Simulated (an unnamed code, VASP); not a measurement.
**One calculation of TiCo, two programs**

```
Ti Co
1.0
     2.93850    0.00000    0.00000
     0.00000    2.93850    0.00000
     0.00000    0.00000    2.93850
Ti Co
1 1
Direct
  0.00000 0.02552 0.00000
  0.50000 0.47927 0.50000
```

Change from the starting cell: mode 4 (235.3 1/cm) frozen in, largest displacement +0.075 Å.

Alike in both runs: task single point; functional PBEsol; k mesh 20 × 20 × 20; occupations gaussian, width 0.15 eV; collinear spin.

```csv
,VASP,unnamed code
version,VASP 6.6.1,unnamed code
potentials or method,"VASP PAW PBE potentials, release 64 (Ti_sv, Co)","scalar-relativistic, plane waves, PAW"
plane-wave cutoff (eV),520,420
valence electrons in the cell,21,29
```

The unnamed code gave:

| Property | Result |
| --- | --- |
| gap on the k mesh at the Fermi level (eV) | none |
| pressure (GPa) | 1.1 |
| traceless stress, the component that is largest in VASP (GPa) | -0.60 |
| rms of the force components (eV/Å) | 0.409 |
| net moment per atom (μB) | 0.31 |
| size of the moment on the site where the two differ most (μB) | 0.65 |

**Question.** What did VASP give for the same quantities?

**Answer.** gap on the k mesh at the Fermi level (eV): none; pressure (GPa): 0.5; traceless stress, the component that is largest in VASP (GPa): -0.62; rms of the force components (eV/Å): 0.400; net moment per atom (μB): 0.28; size of the moment on the site where the two differ most (μB): 0.58.

VASP's potentials were made for PBE, not for PBEsol. Site moments also hang on the region over which each program counts them. Atom by atom the forces differ by 0.009 eV/Å (rms over components). A gap of «none» marks a metal or a gap that the smearing closes. VASP's potentials hold 21 valence electrons a cell and the unnamed code's 29, so a difference there can come from the potentials and not from the codes.

Cost of the runs:

|  | VASP | unnamed code |
| --- | --- | --- |
| wall time | not given | 36 s |
| run on | 1 core | 2 threads |
| processor | virtual AMD Turin | Intel Xeon 6975P-C (Granite Rapids) |
| launch command | `mpirun -np 1 vasp_std > vasp.out` | `dft run input.yaml --threads 2 --pin off --max-ram 5120MiB --backend cpu --events-out ev --progress --plain --runs-dir out` |

Each time is that of a single run on a shared host, so it is rough. A time includes anything else that the run computed. The unnamed code was a development build. These times show the scale of the cost.
